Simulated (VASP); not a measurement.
# Al3VF (P4mm) in VASP: relaxation of cell and atoms with PBE

Aim: the relaxation of cell and atoms of Al3VF with PBE.

Program: VASP 6.6.1. These are calculated values, not measurements. Logs are shortened: lines on timing, memory, paths and dates and some standing lists are left out, and cuts for length are marked.

## 1. The cell of the first run

The structure is tetragonal, space group P4mm (No. 99). The conventional cell has a = 4.663 Å, b = 4.663 Å, c = 5.125 Å, α = 90.00°, β = 90.00°, γ = 90.00°. Al (site symmetry 2mm) has 2 F at 2.35 Å and 2 V at 2.54 Å and 2 Al at 2.77 Å within 3.1 Å. Al (site symmetry 4mm) has 2 V at 2.50 to 2.63 Å and 4 Al at 2.77 Å within 3.3 Å. Within 3.3 Å of V (site symmetry 4mm) lie 6 Al at 2.50 to 2.63 Å. F (site symmetry 4mm) has 4 Al at 2.35 Å within 3.1 Å.

The cell was generated, and may not be a known phase.

## 2. Relaxation of cell and atoms, PBE

INCAR

```
PREC = Accurate
ENCUT = 600
EDIFF = 1E-7
ISMEAR = 0
SIGMA = 0.1
LREAL = False
LASPH = True
NELM = 120
ALGO = Normal
ISIF = 3
LWAVE = False
LCHARG = False
GGA = PE
IBRION = 2
NSW = 100
EDIFFG = -0.01
GGA_COMPAT = False
NELMIN = 4
```

KPOINTS

```
regular mesh
0
Gamma
  8 8 8
```

POSCAR

```
Al3VF
1.0
    4.6629220646      0.0000000000      0.0000000000
    0.0000000000      4.6629220646      0.0000000000
    0.0000000000      0.0000000000      5.1254103097
Al V F
3 1 1
Direct
    0.0000000000      0.5000000000      0.3866322802
    0.5000000000      0.0000000000      0.3866322802
    0.5000000000      0.5000000000      0.0943484626
    0.5000000000      0.5000000000      0.5817523537
    0.0000000000      0.0000000000      0.3232346434
```

Potentials or basis: VASP PAW PBE potentials, release 64 (Al, V_sv, F).

Started as:

```sh
$ cat potpaw_PBE.64/Al/POTCAR potpaw_PBE.64/V_sv/POTCAR potpaw_PBE.64/F/POTCAR > POTCAR
$ mpirun -np 1 vasp_std > vasp.out
```

OUTCAR:

```text
PREC = Accurate
   ENCUT = 600
   EDIFF = 1E-7
   ISMEAR = 0
   LREAL = False
   LASPH = True
   NELM = 120
   ISIF = 3
   GGA = PE
   IBRION = 2
   NSW = 100
   EDIFFG = -0.01
   NELMIN = 4

 ion  position               nearest neighbor table
   1  0.000  0.500  0.387-   5 2.35   5 2.35   4 2.54   4 2.54   3 2.77   3 2.77   2 3.30   2 3.30
                             2 3.30   2 3.30
   2  0.500  0.000  0.387-   5 2.35   5 2.35   4 2.54   4 2.54   3 2.77   3 2.77   1 3.30   1 3.30
                             1 3.30   1 3.30
   3  0.500  0.500  0.094-   4 2.50   4 2.63   1 2.77   2 2.77   2 2.77   1 2.77
   4  0.500  0.500  0.582-   3 2.50   2 2.54   1 2.54   2 2.54   1 2.54   3 2.63
   5  0.000  0.000  0.323-   1 2.35   2 2.35   1 2.35   2 2.35

  LATTYP: Found a simple tetragonal cell.
 ALAT       =     4.6629220646
 C/A-ratio  =     1.0991842108

  Lattice vectors:

 A1 = (   4.6629220646,   0.0000000000,   0.0000000000)
 A2 = (   0.0000000000,   4.6629220646,   0.0000000000)
 A3 = (   0.0000000000,   0.0000000000,   5.1254103097)

Analysis of symmetry for initial positions (statically):
=====================================================================
 Subroutine PRICEL returns:
 Original cell was already a primitive cell.

 Routine SETGRP: Setting up the symmetry group for a
 simple tetragonal supercell.

 Subroutine GETGRP returns: Found  8 space group operations
 (whereof  8 operations were pure point group operations)
 out of a pool of 16 trial point group operations.

The static configuration has the point symmetry C_4v.

Analysis of symmetry for dynamics (positions and initial velocities):
=====================================================================
 Subroutine PRICEL returns:
 Original cell was already a primitive cell.

 Routine SETGRP: Setting up the symmetry group for a
 simple tetragonal supercell.

 Subroutine GETGRP returns: Found  8 space group operations
 (whereof  8 operations were pure point group operations)
 out of a pool of 16 trial point group operations.

The dynamic configuration has the point symmetry C_4v.

 Subroutine INISYM returns: Found  8 space group operations
 (whereof  8 operations are pure point group operations),
 and found     1 'primitive' translations

----------------------------------------------------------------------------------------

                                     Primitive cell

  volume of cell :     111.4410

  direct lattice vectors                    reciprocal lattice vectors
     4.662922065  0.000000000  0.000000000     0.214457798  0.000000000  0.000000000
     0.000000000  4.662922065  0.000000000     0.000000000  0.214457798  0.000000000
     0.000000000  0.000000000  5.125410310     0.000000000  0.000000000  0.195106331

  length of vectors
     4.662922065  4.662922065  5.125410310     0.214457798  0.214457798  0.195106331

  position of ions in fractional coordinates (direct lattice)
     0.000000000  0.500000000  0.386632280
     0.500000000  0.000000000  0.386632280
     0.500000000  0.500000000  0.094348463
     0.500000000  0.500000000  0.581752354
     0.000000000  0.000000000  0.323234643

  ion indices of the primitive-cell ions
   primitive index   ion index
                 1           1
                 2           2
                 3           3
                 4           4
                 5           5

----------------------------------------------------------------------------------------

 KPOINTS: regular mesh

Automatic generation of k-mesh.
 Grid dimensions read from file:
 generate k-points for:    8    8    8

 Generating k-lattice:

  Cartesian coordinates                     Fractional coordinates (reciprocal lattice)
     0.026807225  0.000000000  0.000000000     0.125000000  0.000000000  0.000000000
     0.000000000  0.026807225  0.000000000     0.000000000  0.125000000  0.000000000
     0.000000000  0.000000000  0.024388291     0.000000000  0.000000000  0.125000000

  Length of vectors
     0.026807225  0.026807225  0.024388291

  Shift w.r.t. Gamma in fractional coordinates (k-lattice)
     0.000000000  0.000000000  0.000000000

 Subroutine IBZKPT returns following result:
 ===========================================

 Found     75 irreducible k-points:

 Following reciprocal coordinates:
            Coordinates               Weight
  0.000000  0.000000  0.000000      1.000000
  0.125000  0.000000  0.000000      4.000000
  0.250000  0.000000  0.000000      4.000000
  0.375000  0.000000  0.000000      4.000000
  0.500000  0.000000  0.000000      2.000000
  0.125000  0.125000  0.000000      4.000000
[... 16 lines left out ...]
  0.375000  0.125000  0.125000     16.000000
  0.500000  0.125000  0.125000      8.000000
 [... further k-points ...]
   k-points           NKPTS =     75   k-points in BZ     NKDIM =     75   number of bands    NBANDS=     18
   number of dos      NEDOS =    301   number of ions     NIONS =      5
   total plane-waves  NPLWV =  67200
   dimension x,y,z NGX =    40 NGY =   40 NGZ =   42
   dimension x,y,z NGXF=    80 NGYF=   80 NGZF=   84
   ions per type =               3   1   1
   NGX,Y,Z   is equivalent  to a cutoff of  14.26, 14.26, 13.62 a.u.
   NGXF,Y,Z  is equivalent  to a cutoff of  28.52, 28.52, 27.25 a.u.
 SYSTEM =  unknown system
   PREC   = accura    normal or accurate (medium, high low for compatibility)
   ISTART =      0    job   : 0-new  1-cont  2-samecut
   ICHARG =      2    charge: 1-file 2-atom 10-const
   ISPIN  =      1    spin polarized calculation?
   LNONCOLLINEAR =      F non collinear calculations
   LSORBIT =      F    spin-orbit coupling
   LASPH  =      T    aspherical Exc in radial PAW
   ENCUT  =  600.0 eV  44.10 Ry    6.64 a.u.   9.31  9.31 10.24*2*pi/ulx,y,z
   NELM   =    120;   NELMIN=  4; NELMDL= -5     # of ELM steps
   EDIFF  = 0.1E-06   stopping-criterion for ELM
   LREAL  =      F    real-space projection
   EDIFFG = -.1E-01   stopping-criterion for IOM
   NSW    =    100    number of steps for IOM
   IBRION =      2    ionic relax: 0-MD 1-quasi-New 2-CG
   NFREE  =      1    steps in history (QN), initial steepest desc. (CG)
   ISIF   =      3    stress and relaxation
   ISYM   =      2    0-nonsym 1-usesym 2-fastsym
   POTIM  = 0.5000    time-step for ionic-motion
   TEBEG  =    0.0;   TEEND  =   0.0 temperature during run
   PSTRESS=    0.0 pullay stress
   NELECT =      29.0000    total number of electrons
   NUPDOWN=      -1.0000    fix difference up-down
   EMIN   =  10.00;   EMAX   =-10.00  energy-range for DOS
   EFERMI =   0.00;   METHOD = LEGACY
   ISMEAR =     0;   SIGMA  =   0.10  broadening in eV -4-tet -1-fermi 0-gaus
   EFERMI_NEDOS =   21; number of points for ismear=-14 and -15
   IALGO  =     38    algorithm
   IMIX   =      4    mixing-type and parameters
     AMIX     =   0.40;   BMIX     =  1.00
     AMIX_MAG =   1.60;   BMIX_MAG =  1.00
  volume/ion in A,a.u.               =      22.29       150.41
  Fermi-wavevector in a.u.,A,eV,Ry     =   1.045183  1.975110 14.863118  1.092408
  Thomas-Fermi vector in A             =   2.179968
   LORBIT       =      0    0 simple, 1 ext, 2 COOP (PROOUT), +10 PAW based schemes
   GGA     = PE    functional components
   LHFCALC =     F    Hartree Fock is set to
   AEXX    =    0.0000 exact exchange contribution
   IVDW    =     0    specifies the selected vdW correction
   LEPSILON=     F    determine dielectric tensor
   LRPA    =     F    only Hartree local field effects (RPA)
 conjugate gradient relaxation of ions
 non-spin polarized calculation
 Gauss-broadening in eV      SIGMA  =   0.10
  energy-cutoff  :      600.00
  volume of cell :      111.44
 maximum number of plane-waves:      3756
 NGX is ok and might be reduce to    40

--------------------------------------- Ionic step        1  -------------------------------------------

 number of electron      29.0000011 magnetization

 Free energy of the ion-electron system (eV)
  ---------------------------------------------------
  ext. energy  EPLUGINS =         0.00000000
  ---------------------------------------------------
  free energy    TOTEN  =       -22.03811821 eV

  energy without entropy =      -22.01699906  energy(sigma->0) =      -22.02755863

------------------------ aborting loop because EDIFF is reached ----------------------------------------

  FORCE on cell =-STRESS in cart. coord.  units (eV):
  Direction    XX          YY          ZZ          XY          YZ          ZX
  --------------------------------------------------------------------------------------
  -------------------------------------------------------------------------------------
  Total       -0.2906700     -0.2906700      0.1636231      0.0000000      0.0000000      0.0000000
  in kB       -4.1789370     -4.1789370      2.3523945      0.0000000      0.0000000      0.0000000
  external PRESSURE =      -2.0018265 kB  Pullay stress =       0.0000000 kB
[... 98 lines left out ...]
  FREE ENERGIE OF THE ION-ELECTRON SYSTEM (eV)
  ---------------------------------------------------
  free  energy   TOTEN  =       -22.0411945207 eV

  energy  without entropy=      -22.0195035591  energy(sigma->0) =      -22.03034904

[... ionic steps 4 to 13 ...]

--------------------------------------- Ionic step       14  -------------------------------------------

 number of electron      29.0000005 magnetization

------------------------ aborting loop because EDIFF is reached ----------------------------------------

  FORCE on cell =-STRESS in cart. coord.  units (eV):
  Direction    XX          YY          ZZ          XY          YZ          ZX
  --------------------------------------------------------------------------------------
  -------------------------------------------------------------------------------------
  Total       -0.0936390     -0.0936390     -0.1399466      0.0000000      0.0000000      0.0000000
  in kB       -1.3584891     -1.3584891     -2.0303065      0.0000000      0.0000000      0.0000000
  external PRESSURE =      -1.5824282 kB  Pullay stress =       0.0000000 kB
[... 63 lines left out ...]
  energy  without entropy=      -22.0198560230  energy(sigma->0) =      -22.03153926

--------------------------------------- Ionic step       16  -------------------------------------------

 number of electron      29.0000006 magnetization

 Free energy of the ion-electron system (eV)
  ---------------------------------------------------
  ext. energy  EPLUGINS =         0.00000000
  ---------------------------------------------------
  free energy    TOTEN  =       -22.04325020 eV

  energy without entropy =      -22.01987436  energy(sigma->0) =      -22.03156228

 E-fermi :   3.3943     XC(G=0):  -8.5598

 val. band max:        3.3776231517   @ k =   0.2500   0.2500   0.1250
 cond. band min:       3.3949955352   @ k =   0.5000   0.0000   0.1250
 fundamental gap:      0.0173723835
 Fermi energy:         3.3942587510

 k-point     1 :       0.0000    0.0000    0.0000
  band No.  band energies     occupation
      1     -60.4271      2.00000
      2     -34.3522      2.00000
      3     -34.3522      2.00000
      4     -34.2325      2.00000
      5     -20.3392      2.00000
      6      -4.0602      2.00000
[... 10 lines left out ...]
     17       4.5037      0.00000
     18       4.6304      0.00000
[... 466 lines left out ...]
      2     -34.3534      2.00000
      3     -34.3523      2.00000
      4     -34.2324      2.00000
      5     -20.3297      2.00000
      6      -4.3008      2.00000
[... 10 lines left out ...]
     17       4.4077      0.00000
     18       4.5820      0.00000

 [... further k-points ...]

------------------------ aborting loop because EDIFF is reached ----------------------------------------

  FORCE on cell =-STRESS in cart. coord.  units (eV):
  Direction    XX          YY          ZZ          XY          YZ          ZX
  --------------------------------------------------------------------------------------
  -------------------------------------------------------------------------------------
  Total        0.0025229      0.0025229      0.0046658      0.0000000      0.0000000      0.0000000
  in kB        0.0366868      0.0366868      0.0678470      0.0000000      0.0000000      0.0000000
  external PRESSURE =       0.0470736 kB  Pullay stress =       0.0000000 kB
[... 20 lines left out ...]
  FREE ENERGIE OF THE ION-ELECTRON SYSTEM (eV)
  ---------------------------------------------------
  free  energy   TOTEN  =       -22.0432501995 eV

  energy  without entropy=      -22.0198743558  energy(sigma->0) =      -22.03156228

 reached required accuracy - stopping structural energy minimisation
```

Wall time 34 min (1 thread of AMD EPYC (Zen 4), shared host); peak memory 0.38 GiB.

Results:

```
Free energy                           : -22.0433 eV
Relaxed volume                        : 22.04 Å³/atom
Relaxed cell                          : a = 4.626 Å, b = 4.626 Å, c = 5.150 Å, α = 90.00°, β = 90.00°, γ = 90.00°
Space group after relaxing (to 0.1 Å) : P4mm (No. 99)
Energy gained by relaxing             : 1.0 meV/atom
Ionic steps                           : 16
Pressure after relaxing               : 0.0 GPa
Band gap on the k mesh                : zero (an odd number of electrons rules out a gap without spin polarisation)
```

Forces on the atoms (eV/Å):
```
Al   0.000  0.000  0.000
Al   0.000  0.000  0.000
Al   0.000  0.000 -0.002
V    0.000  0.000  0.002
F    0.000  0.000  0.000
```

The path:
| step | energy change (eV) | largest force (eV/Å) | pressure (GPa) | volume (Å³) |
| --- | --- | --- | --- | --- |
| 1 | 0.0000 | 0.1100 | -0.20 | 111.44 |
| 2 | -0.0022 | 0.0860 | -0.05 | 110.99 |
| 3 | -0.0031 | 0.0624 | 0.13 | 110.46 |
| 4 | -0.0036 | 0.0511 | -0.04 | 110.68 |
| 5 | -0.0036 | 0.0540 | -0.08 | 110.73 |
| 6 | -0.0039 | 0.0386 | -0.04 | 110.63 |
| 7 | -0.0039 | 0.0388 | -0.01 | 110.55 |
| 8 | -0.0042 | 0.0353 | 0.01 | 110.45 |
| 9 | -0.0046 | 0.0250 | 0.07 | 110.18 |
| 10 | -0.0042 | 0.0625 | 0.19 | 109.62 |
| 11 | -0.0047 | 0.0275 | 0.11 | 110.02 |
| 12 | -0.0048 | 0.0265 | 0.08 | 110.06 |
| 13 | -0.0051 | 0.0233 | 0.00 | 110.19 |
| 14 | -0.0048 | 0.0177 | -0.16 | 110.44 |
| 15 | -0.0051 | 0.0217 | -0.04 | 110.25 |
| 16 | -0.0051 | 0.0022 | 0.00 | 110.18 |

Final structure:
```yaml
crystal:
  lattice:
    - [4.62560, 0.00000, 0.00000]
    - [0.00000, 4.62560, 0.00000]
    - [0.00000, 0.00000, 5.14959]
  atoms:
    - { symbol: Al, position: [0.00000, 0.50000, 0.38644] }
    - { symbol: Al, position: [0.50000, 0.00000, 0.38644] }
    - { symbol: Al, position: [0.50000, 0.50000, 0.09909] }
    - { symbol: V, position: [0.50000, 0.50000, 0.58905] }
    - { symbol: F, position: [0.00000, 0.00000, 0.31159] }
```

Levels at points of the mesh, in eV from the Fermi level:
```
           k point  band 12  band 13  band 14  band 15  band 16  band 17
(0.00, 0.00, 0.00)    -1.08    -1.08    -0.70     0.29     1.11     1.11
(0.50, 0.00, 0.00)    -1.40    -0.46    -0.05     0.15     0.20     1.15
(0.50, 0.50, 0.00)    -0.80    -0.68    -0.09     0.09     0.09     0.81
(0.00, 0.00, 0.50)    -1.29    -1.29    -0.88     0.32     0.77     2.22
(0.50, 0.00, 0.50)    -1.59    -1.09    -0.80    -0.12     0.17     1.28
(0.50, 0.50, 0.50)    -2.09    -0.79    -0.79    -0.58    -0.07    -0.06
```

Caveat: the run has no spin polarisation.
